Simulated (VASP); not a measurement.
The system is Mg.

```
Mg
1.0
     3.17926    0.00000    0.00000
    -1.58963    2.75332    0.00000
     0.00000    0.00000    5.15689
Mg
2
Cartesian
  0.0000 1.8355 1.2892
  1.5896 0.9178 3.8677
```

Base run:

| Property | Result |
| --- | --- |
| Program | VASP 6.6.1 |
| Functional | r2SCAN |
| Potentials or basis | VASP PAW PBE potentials, release 64 (Mg) |
| Cutoff | 520 eV |
| k mesh | 11 × 11 × 6 |
| Occupations | fermi-dirac, width 0.6 eV |
| Spin | no spin polarisation |

Its results: band gap on the k mesh zero (bands 2 and 3 overlap by 2.07 eV); pressure 0.8 GPa.

Problem. The run is repeated on the same cell with these changes: occupations from fermi-dirac, width 0.6 eV to gaussian, width 0.03 eV. What comes out?

Solution. Band gap on the k mesh zero (bands 2 and 3 overlap by 2.07 eV); pressure -0.3 GPa.

Caveats: the PAW data sets were made with another functional, which shifts forces and pressure a little; so wide a smearing shifts energies and pressures (at least some runs).

Timing: of two timed runs behind this (r2SCAN single point; inputs of 2 atoms), the shorter took 66 s of wall time and the longer 97 s, on one MPI rank of AMD EPYC 7R13 (Zen 3) or Intel Xeon 8481C. Launch command: `mpirun -np 1 vasp_std > vasp.out`. The hosts were shared with other jobs.
